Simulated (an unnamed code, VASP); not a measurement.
# Two plane-wave programs on PbO2

```
Pb O
1.0
     3.22666    0.00000    0.00000
    -1.61333    2.79437    0.00000
     0.00000    0.00000   29.16054
Pb O
1 2
Direct
  0.33333 0.66667 0.30864
  0.66667 0.33333 0.35214
  0.66667 0.33333 0.26513
```

Alike in both runs: task single point; functional PBEsol; k mesh 6 × 6 × 1; occupations fermi-dirac, width 0.02 eV; no spin polarisation.

|  | VASP | unnamed code |
| --- | --- | --- |
| version | VASP 6.6.1 | unnamed code |
| potentials or method | VASP PAW PBE potentials, release 64 (Pb_d, O) | plane waves, PAW |
| plane-wave cutoff (eV) | 520 | 420 |
| valence electrons in the cell | 26 | 26 |

VASP gave:

| Property | Result |
| --- | --- |
| rms of the force components (eV/Å) | 0.058 |

**Question.** What did the unnamed code give for the same quantities?

**Answer.** rms of the force components (eV/Å): 0.047.

VASP's potentials were made for PBE, not for PBEsol. Atom by atom the forces differ by 0.011 eV/Å (rms over components).

The k mesh is coarse, so the values compare programs but aren't converged. Neither program's run includes spin-orbit coupling.

How long it took:

|  | VASP | unnamed code |
| --- | --- | --- |
| wall time | not given | 1.2 s |
| run on | 1 core | 4 threads |
| processor | Intel Xeon 6975P-C (Granite Rapids) | Arm Neoverse V2 |
| launch command | `mpirun -np 1 vasp_std > vasp.out` | `dft run input.yaml --threads 4 --pin off --max-ram 4608MiB --backend cpu --events-out ev --progress --plain --runs-dir out` |

Each run was timed once on a host shared with other jobs, which can slow it. A run may also have computed things that aren't shown. The unnamed code was a development build. These times show the scale of the cost.
